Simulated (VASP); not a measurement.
Set up this calculation in VASP 6.6.1, as the native input.

- Task: single point
- Functional: PBE
- Potentials or basis: VASP PAW PBE potentials, release 64 (Mn_pv, Hg)
- Cutoff: 520 eV
- k mesh: 11 × 11 × 11
- Occupations: fermi-dirac, width 0.05 eV
- Spin: collinear spin, ferromagnetic start
- Starting moments: [4.0, 0.0] μB
- Dipole correction: no
- Further INCAR settings: ALGO = Normal; EDIFF = 1e-06; NBANDS = 24

The structure of MnHg lies in POSCAR:

```
MnHg
1.0
    3.3097754690      0.0000000000      0.0000000000
    0.0000000000      3.3097754690      0.0000000000
    0.0000000000      0.0000000000      3.3349410368
Mn Hg
1 1
Direct
    0.5000000000      0.5000000000      0.5000000000
    0.0000000000      0.0000000000      0.0000000000
```

The input as run:

INCAR

```
SYSTEM = MnHg
ALGO     = Normal         ! electronic algorithm
EDIFF    = 1E-6           ! SCF threshold, eV
ENCUT    = 520            ! plane-wave cutoff, eV
GGA      = PE             ! functional
ISIF     = 2              ! what is computed and relaxed
ISMEAR   = -1             ! smearing method
ISPIN    = 2              ! spin polarisation
LASPH    = .True.         ! aspherical terms in the spheres
LCHARG   = .False.        ! write CHGCAR
LMAXMIX  = 4              ! l up to which the mixer works
LORBIT   = 11             ! projections on sites
LREAL    = .False.        ! projectors in reciprocal space
LWAVE    = .False.        ! write WAVECAR
MAGMOM   = 4 0            ! initial moments
NBANDS   = 24             ! bands
NELM     = 150            ! most SCF steps
PREC     = Accurate       ! precision mode
SIGMA    = 0.05           ! smearing width, eV
```

KPOINTS

```
k-points
0
Gamma
  11 11 11
  0 0 0
```

Potentials or basis: VASP PAW PBE potentials, release 64 (Mn_pv, Hg).

The run is started by

```console
$ cat potpaw_PBE.64/Mn_pv/POTCAR potpaw_PBE.64/Hg/POTCAR > POTCAR
$ mpirun -np 1 vasp_std > vasp.out
```

It gave:

- Pressure: 1.0 GPa
- Net moment: 3.96 μB per cell
- Site moments: Mn +3.86; Hg -0.05 μB
- Valence electrons inside the program's atomic spheres: Mn 11.40; Hg 10.59

It took 110 s on 1 thread of AMD EPYC 9R45 96-Core Processor (Zen 5), on a shared host, peak memory 0.27 GiB.
